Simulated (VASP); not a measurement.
InP: single point with PBE

Crystal: InP.

```
In P
1.0
     0.00000    2.94500    2.94500
     2.94500    0.00000    2.94500
     2.94500    2.94500    0.00000
In P
1 1
Direct
  0.00000 0.00000 0.00000
  0.25000 0.25000 0.25000
```

```json
{"Program": "VASP 6.6.1", "Task": "single point", "Functional": "PBE", "Potentials or basis": "VASP PAW PBE potentials, release 64 (In_d, P)", "Cutoff": "500 eV", "k mesh": "8 × 8 × 8", "Occupations": "gaussian, width 0.02 eV", "Spin": "no spin polarisation"}
```

The pressure is 2.2 GPa and the band gap on the k mesh is 0.63 eV.

Levels at points of the mesh, in eV from the valence-band top:
```csv
k point,band 5,band 6,band 7,band 8,band 9,band 10,band 11,band 12,band 13,band 14
"(0.00, 0.00, 0.00)",-14.01,-11.42,0.00,0.00,0.00,0.63,4.09,4.09,4.09,8.51
"(0.50, 0.00, 0.00)",-14.00,-9.74,-5.65,-0.95,-0.95,1.46,4.81,4.81,7.07,9.41
"(0.50, 0.50, 0.00)",-13.98,-9.10,-5.68,-2.27,-2.27,1.79,2.27,9.12,9.50,9.50
```

Wall time 20 s on 1 thread of Intel(R) Xeon(R) Processor (Emerald Rapids), with other jobs on the host, peak memory 0.18 GiB.

Caveat: semilocal functionals underestimate gaps, and a narrow one can read as zero; spin-orbit coupling is left out, which moves the levels of the heavy elements.
